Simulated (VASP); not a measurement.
# GaP (R3m) in VASP: a series of runs

The runs below take GaP through single point, with r2SCAN.

Program: VASP 6.6.1. These are calculated values, not measurements. Logs are shortened: lines on timing, memory, paths and dates and some standing lists are left out, and cuts for length are marked.

## Step 1: The cell of the first run

Symmetry: R3m, No. 160, trigonal system. Conventional cell: a = 3.700 Å, b = 3.700 Å, c = 9.614 Å, α = 90.00°, β = 90.00°, γ = 120.00°. Within 3.0 Å of Ga (site symmetry 3m) lie 4 P at 2.30 to 2.35 Å. P (site symmetry 3m) has 4 Ga at 2.30 to 2.35 Å within 3.0 Å.

## Step 2: Single point, r2SCAN, non-collinear spin, zero start, spin-orbit coupling (epitaxial 111 strain -4.0%)

File POSCAR:

```
GaP
1.0
    0.1058922106      2.7222755265      2.7222755265
    2.7222755265      0.1058922106      2.7222755265
    2.7222755265      2.7222755265      0.1058922106
Ga P
1 1
Direct
    0.0028699231      0.0028699231      0.0028699231
    0.2471300769      0.2471300769      0.2471300769
```

File INCAR.step1:

```
SYSTEM = GaP
PREC     = Accurate       ! precision mode
ENCUT    = 520            ! plane-wave cutoff, eV
ISMEAR   = -1             ! smearing method
SIGMA    = 0.02           ! smearing width, eV
LREAL    = .FALSE.        ! projectors in reciprocal space
LASPH    = .TRUE.         ! aspherical terms in the spheres
NELM     = 150            ! most SCF steps
MAGMOM   = 0 0 0 0 0 0    ! initial moments
LSORBIT  = .TRUE.         ! spin-orbit coupling
GGA_COMPAT= .FALSE.      
NBANDS   = 30             ! bands
GGA      = PE             ! functional
ALGO     = Normal         ! electronic algorithm
EDIFF    = 1E-4           ! SCF threshold, eV
LWAVE    = .TRUE.         ! write WAVECAR
LCHARG   = .FALSE.        ! write CHGCAR
```

File INCAR.step2:

```
SYSTEM = GaP
PREC     = Accurate       ! precision mode
ENCUT    = 520            ! plane-wave cutoff, eV
EDIFF    = 1E-6           ! SCF threshold, eV
ISMEAR   = -1             ! smearing method
SIGMA    = 0.02           ! smearing width, eV
LREAL    = .FALSE.        ! projectors in reciprocal space
LASPH    = .TRUE.         ! aspherical terms in the spheres
NELM     = 150            ! most SCF steps
ALGO     = Normal         ! electronic algorithm
ISIF     = 2              ! what is computed and relaxed
LWAVE    = .FALSE.        ! write WAVECAR
LCHARG   = .FALSE.        ! write CHGCAR
MAGMOM   = 0 0 0 0 0 0    ! initial moments
LORBIT   = 11             ! projections on sites
LSORBIT  = .TRUE.         ! spin-orbit coupling
GGA_COMPAT= .FALSE.      
LORBMOM  = .TRUE.       
METAGGA  = R2SCAN         ! meta-GGA
LMIXTAU  = .TRUE.       
NBANDS   = 30             ! bands
ISTART   = 1
```

File KPOINTS:

```
Automatic mesh
0
G
  8 8 8
  0 0 0
```

Potentials or basis: VASP PAW PBE potentials, release 64 (Ga_d, P).

Launch:

```
$ cat potpaw_PBE.64/Ga_d/POTCAR potpaw_PBE.64/P/POTCAR > POTCAR
$ cp INCAR.step1 INCAR
$ mpirun -np 1 vasp_ncl > vasp.out
$ cp INCAR.step2 INCAR
$ mpirun -np 1 vasp_ncl > vasp.out
```

OUTCAR:

```text
SYSTEM = GaP
   PREC = Accurate
   ENCUT = 520
   EDIFF = 1E-6
   ISMEAR = -1
   LREAL = .FALSE.
   LASPH = .TRUE.
   NELM = 150
   ISIF = 2
   LORBIT = 11
   LSORBIT = .TRUE.
   METAGGA = R2SCAN
   ISTART = 1

 ion  position               nearest neighbor table
   1  0.003  0.003  0.003-   2 2.30   2 2.30   2 2.30   2 2.35
   2  0.247  0.247  0.247-   1 2.30   1 2.30   1 2.30   1 2.35

  LATTYP: Found a trigonal (rhomboedric) cell.
 ALAT       =     3.8513349951
 COS(alpha) =     0.5384910259

  Lattice vectors:

 A1 = (   0.1058922106,   2.7222755265,   2.7222755265)
 A2 = (   2.7222755265,   0.1058922106,   2.7222755265)
 A3 = (   2.7222755265,   2.7222755265,   0.1058922106)

Analysis of symmetry for initial positions (statically):
=====================================================================
 Subroutine PRICEL returns:
 Original cell was already a primitive cell.

 Routine SETGRP: Setting up the symmetry group for a
 trigonal (rhombohedral) supercell.

 Subroutine GETGRP returns: Found  6 space group operations
 (whereof  6 operations were pure point group operations)
 out of a pool of 12 trial point group operations.

The static configuration has the point symmetry C_3v.

Analysis of symmetry for dynamics (positions and initial velocities):
=====================================================================
 Subroutine PRICEL returns:
 Original cell was already a primitive cell.

 Routine SETGRP: Setting up the symmetry group for a
 trigonal (rhombohedral) supercell.

 Subroutine GETGRP returns: Found  6 space group operations
 (whereof  6 operations were pure point group operations)
 out of a pool of 12 trial point group operations.

The dynamic configuration has the point symmetry C_3v.

Analysis of structural, dynamic, and magnetic symmetry:
=====================================================================
 Subroutine PRICEL returns:
 Original cell was already a primitive cell.

 Routine SETGRP: Setting up the symmetry group for a
 trigonal (rhombohedral) supercell.

 Subroutine GETGRP returns: Found  6 space group operations
 (whereof  6 operations were pure point group operations)
 out of a pool of 12 trial point group operations.

The overall configuration has the point symmetry C_3v.

 Subroutine INISYM returns: Found  6 space group operations
 (whereof  6 operations are pure point group operations),
 and found     1 'primitive' translations

----------------------------------------------------------------------------------------

                                     Primitive cell

  volume of cell :      37.9953

  direct lattice vectors                    reciprocal lattice vectors
     0.105892211  2.722275526  2.722275526    -0.194749398  0.187457595  0.187457595
     2.722275526  0.105892211  2.722275526     0.187457595 -0.194749398  0.187457595
     2.722275526  2.722275526  0.105892211     0.187457595  0.187457595 -0.194749398

  length of vectors
     3.851334995  3.851334995  3.851334995     0.328949886  0.328949886  0.328949886

  position of ions in fractional coordinates (direct lattice)
     0.002869923  0.002869923  0.002869923
     0.247130077  0.247130077  0.247130077

  ion indices of the primitive-cell ions
   primitive index   ion index
                 1           1
                 2           2

----------------------------------------------------------------------------------------

 KPOINTS: Automatic mesh

Automatic generation of k-mesh.
 Grid dimensions read from file:
 generate k-points for:    8    8    8

 Generating k-lattice:

  Cartesian coordinates                     Fractional coordinates (reciprocal lattice)
    -0.024343675  0.023432199  0.023432199     0.125000000 -0.000000000 -0.000000000
     0.023432199 -0.024343675  0.023432199    -0.000000000  0.125000000 -0.000000000
     0.023432199  0.023432199 -0.024343675    -0.000000000 -0.000000000  0.125000000

  Length of vectors
     0.041118736  0.041118736  0.041118736

  Shift w.r.t. Gamma in fractional coordinates (k-lattice)
     0.000000000  0.000000000  0.000000000

 Subroutine IBZKPT returns following result:
 ===========================================

 Found    120 irreducible k-points:

 Following reciprocal coordinates:
            Coordinates               Weight
  0.000000  0.000000  0.000000      1.000000
[... 67 lines left out ...]
   METAGGA = R2SCAN    functional components
   LHFCALC =     F    Hartree Fock is set to
   AEXX    =    0.0000 exact exchange contribution
   IVDW    =     0    specifies the selected vdW correction
   LEPSILON=     F    determine dielectric tensor
   LRPA    =     F    only Hartree local field effects (RPA)
  energy-cutoff  :      520.00
  volume of cell :       38.00
 maximum number of plane-waves:      2070
 NGX is ok and might be reduce to    30
   NGX = 15   NGY = 15   NGZ = 15

 number of electron      17.9999999 magnetization       0.0000000      0.0000000      0.0000000

 number of electron      17.9999999 magnetization       0.0000000     -0.0000000     -0.0000000

 number of electron      17.9999999 magnetization      -0.0000000      0.0000000      0.0000000

 Free energy of the ion-electron system (eV)
  ---------------------------------------------------
  ext. energy  EPLUGINS =         0.00000000
  ---------------------------------------------------
  free energy    TOTEN  =       -21.37754563 eV

  energy without entropy =      -21.37754563  energy(sigma->0) =      -21.37754563

 E-fermi :   5.7858     XC(G=0): -10.8649

 val. band max:        5.3743959568   @ k =   0.0000   0.0000   0.0000
 cond. band min:       6.6640115126   @ k =   0.5000   0.5000  -0.0000
 fundamental gap:      1.2896155558
 Fermi energy:         5.7857767974

 k-point     1 :       0.0000    0.0000    0.0000
  band No.  band energies     occupation
      1     -10.2030      1.00000
      2     -10.2030      1.00000
      3     -10.2010      1.00000
      4     -10.2010      1.00000
      5      -9.7927      1.00000
      6      -9.7927      1.00000
[... 781 lines left out ...]
     29      17.4213      0.00000
     30      17.4346      0.00000

 [... further k-points ...]

------------------------ aborting loop because EDIFF is reached ----------------------------------------

  FORCE on cell =-STRESS in cart. coord.  units (eV):
  Direction    XX          YY          ZZ          XY          YZ          ZX
  --------------------------------------------------------------------------------------
  -------------------------------------------------------------------------------------
  Total        1.5045083      1.5045083      1.5045083     -0.7615882     -0.7615882     -0.7615882
  in kB       63.4416940     63.4416940     63.4416940    -32.1144422    -32.1144422    -32.1144422
  external PRESSURE =      63.4416940 kB  Pullay stress =       0.0000000 kB

 VOLUME and BASIS-vectors are now :
 -----------------------------------------------------------------------------
  energy-cutoff  :      520.00
  volume of cell :       38.00
      direct lattice vectors                 reciprocal lattice vectors
     0.105892211  2.722275526  2.722275526    -0.194749398  0.187457595  0.187457595
     2.722275526  0.105892211  2.722275526     0.187457595 -0.194749398  0.187457595
     2.722275526  2.722275526  0.105892211     0.187457595  0.187457595 -0.194749398

 POSITION                                       TOTAL-FORCE (eV/Angst)
 -----------------------------------------------------------------------------------
      0.01593      0.01593      0.01593        -0.001221     -0.001221     -0.001221
      1.37168      1.37168      1.37168         0.001221      0.001221      0.001221
 -----------------------------------------------------------------------------------
    total drift:                                0.001951      0.001951      0.001951

  FREE ENERGIE OF THE ION-ELECTRON SYSTEM (eV)
  ---------------------------------------------------
  free  energy   TOTEN  =       -21.3775456268 eV

  energy  without entropy=      -21.3775456268  energy(sigma->0) =      -21.37754563

 orbital moment (x)

 # of ion     p       d       tot
 ----------------------------------------
  1        -0.000   0.000   0.000
  2         0.000   0.000   0.000
 ----------------------------------------
            0.000   0.000   0.000

 orbital moment (y)

 # of ion     p       d       tot
 ----------------------------------------
  1         0.000  -0.000   0.000
  2         0.000   0.000   0.000
 ----------------------------------------
            0.000  -0.000   0.000

 orbital moment (z)

 # of ion     p       d       tot
 ----------------------------------------
  1         0.000  -0.000  -0.000
  2         0.000   0.000   0.000
 ----------------------------------------
            0.000  -0.000  -0.000

 Spin-Orbit-Coupling matrix elements

 Ion:    1  E_soc:     -0.0116516
 l=   1
     0.0000000    -0.0011063    -0.0011063
    -0.0011063     0.0000000    -0.0011063
    -0.0011063    -0.0011063     0.0000000
 l=   2
     0.0000000    -0.0001708     0.0000000    -0.0001708    -0.0006648
    -0.0001708     0.0000000    -0.0004986    -0.0001708    -0.0001662
     0.0000000    -0.0004986     0.0000000    -0.0004986     0.0000000
    -0.0001708    -0.0001708    -0.0004986     0.0000000    -0.0001662
    -0.0006648    -0.0001662     0.0000000    -0.0001662     0.0000000
 l=   3
     0.0000000     0.0000000     0.0000000     0.0000000     0.0000000     0.0000000     0.0000000
     0.0000000     0.0000000     0.0000000     0.0000000     0.0000000     0.0000000     0.0000000
     0.0000000     0.0000000     0.0000000     0.0000000     0.0000000     0.0000000     0.0000000
     0.0000000     0.0000000     0.0000000     0.0000000     0.0000000     0.0000000     0.0000000
     0.0000000     0.0000000     0.0000000     0.0000000     0.0000000     0.0000000     0.0000000
     0.0000000     0.0000000     0.0000000     0.0000000     0.0000000     0.0000000     0.0000000
     0.0000000     0.0000000     0.0000000     0.0000000     0.0000000     0.0000000     0.0000000

 Ion:    2  E_soc:     -0.0008312
 l=   1
     0.0000000    -0.0001385    -0.0001385
    -0.0001385     0.0000000    -0.0001385
    -0.0001385    -0.0001385     0.0000000
 l=   2
     0.0000000     0.0000000     0.0000000     0.0000000     0.0000000
     0.0000000     0.0000000     0.0000000     0.0000000     0.0000000
     0.0000000     0.0000000     0.0000000     0.0000000     0.0000000
     0.0000000     0.0000000     0.0000000     0.0000000     0.0000000
     0.0000000     0.0000000     0.0000000     0.0000000     0.0000000
 l=   3
     0.0000000     0.0000000     0.0000000     0.0000000     0.0000000     0.0000000     0.0000000
     0.0000000     0.0000000     0.0000000     0.0000000     0.0000000     0.0000000     0.0000000
     0.0000000     0.0000000     0.0000000     0.0000000     0.0000000     0.0000000     0.0000000
     0.0000000     0.0000000     0.0000000     0.0000000     0.0000000     0.0000000     0.0000000
     0.0000000     0.0000000     0.0000000     0.0000000     0.0000000     0.0000000     0.0000000
     0.0000000     0.0000000     0.0000000     0.0000000     0.0000000     0.0000000     0.0000000
     0.0000000     0.0000000     0.0000000     0.0000000     0.0000000     0.0000000     0.0000000

 total charge

# of ion       s       p       d       tot
------------------------------------------
    1        0.839   0.916  10.033  11.788
    2        1.007   1.582   0.000   2.589
--------------------------------------------------
tot          1.847   2.498  10.033  14.377

 magnetization (x)

# of ion       s       p       d       tot
------------------------------------------
    1       -0.000   0.000  -0.000   0.000
    2       -0.000   0.000   0.000   0.000
--------------------------------------------------
tot         -0.000   0.000  -0.000   0.000

 magnetization (y)

# of ion       s       p       d       tot
------------------------------------------
    1        0.000  -0.000  -0.000  -0.000
    2        0.000   0.000   0.000   0.000
--------------------------------------------------
tot          0.000  -0.000  -0.000  -0.000

 magnetization (z)

# of ion       s       p       d       tot
------------------------------------------
    1       -0.000   0.000  -0.000  -0.000
    2       -0.000   0.000   0.000   0.000
--------------------------------------------------
tot         -0.000   0.000  -0.000  -0.000
```

Wall time 32 min (1 thread of Intel Xeon Platinum 8259CL at 2.50GHz (Skylake/Cascade Lake), shared host); peak memory 0.45 GiB.

Results:

```yaml
Free_energy: -21.3775 eV
Pressure: 6.3 GPa
Net_moment: 0.00 μB per cell
Valence_electrons_inside_the_program's_atomic_spheres: Ga 11.79; P 2.59
```

Forces on the atoms (eV/Å):
```
Ga  -0.001 -0.001 -0.001
P    0.001  0.001  0.001
```

Stress tensor (GPa, compression positive):
```
 6.34 -3.21 -3.21
-3.21  6.34 -3.21
-3.21 -3.21  6.34
```

Moments on the atoms (μB; x, y, z):
```
Ga  0.00 0.00 0.00
P   0.00 0.00 0.00
```

Caveat: the cell differs from its parent crystal (epitaxial 111 strain -4.0%); the cell stands under pressure; the PAW data sets were made with another functional, which shifts forces and pressure a little.

## Step 3: Single point, r2SCAN (epitaxial 111 strain -4.0%)

POSCAR is that of step 2.

File INCAR.step1:

```
  PREC = Accurate
  ENCUT = 520
  ISMEAR = 0
  SIGMA = 0.01
  LREAL = False
  LASPH = True
  NELM = 80
  NBANDS = 16
  GGA = PE
  ALGO = Normal
  EDIFF = 1E-4
  LWAVE = True
  LCHARG = False
```

File INCAR.step2:

```
  PREC = Accurate
  ENCUT = 520
  EDIFF = 1E-6
  ISMEAR = 0
  SIGMA = 0.01
  LREAL = False
  LASPH = True
  NELM = 80
  ALGO = Normal
  ISIF = 2
  LWAVE = False
  LCHARG = False
  METAGGA = R2SCAN
  LMIXTAU = True
  NBANDS = 16
  ISTART = 1
```

File KPOINTS:

```
Automatic mesh
0
Gamma
  8 8 8
```

Potentials or basis: VASP PAW PBE potentials, release 64 (Ga_d, P).

Launch:

```
$ cat potpaw_PBE.64/Ga_d/POTCAR potpaw_PBE.64/P/POTCAR > POTCAR
$ cp INCAR.step1 INCAR
$ mpirun -np 1 vasp_std > vasp.out
$ cp INCAR.step2 INCAR
$ mpirun -np 1 vasp_std > vasp.out
```

It took 5.6 min on 1 thread of Intel Xeon 8259CL, shared host; peak memory 0.16 GiB.

It converged, with:

```yaml
Free_energy: -21.3716 eV
Pressure: 6.4 GPa
Band_gap_on_the_k_mesh: 1.32 eV (least direct gap 2.28 eV)
```

Stress tensor (GPa, compression positive):
```
 6.41 -3.21 -3.21
-3.21  6.41 -3.21
-3.21 -3.21  6.41
```

Levels at points of the mesh, in eV from the valence-band top:
```csv
k point,band 5,band 6,band 7,band 8,band 9,band 10,band 11,band 12,band 13,band 14
"(0.00, 0.00, 0.00)",-15.19,-13.74,-0.61,0.00,0.00,2.28,3.92,4.22,4.22,9.63
"(0.50, 0.00, 0.00)",-15.17,-11.25,-7.39,-1.74,-1.40,1.79,4.63,4.85,8.61,11.47
"(0.50, 0.50, 0.00)",-15.16,-10.32,-7.48,-3.49,-2.96,1.32,2.08,11.34,11.38,12.54
"(0.50, 0.50, 0.50)",-15.18,-11.63,-7.59,-1.13,-1.13,2.72,5.16,5.16,9.06,11.63
```

Caveat: the cell differs from its parent crystal (epitaxial 111 strain -4.0%); the cell stands under pressure; the PAW data sets were made with another functional, which shifts forces and pressure a little. A k mesh can miss the band edges.
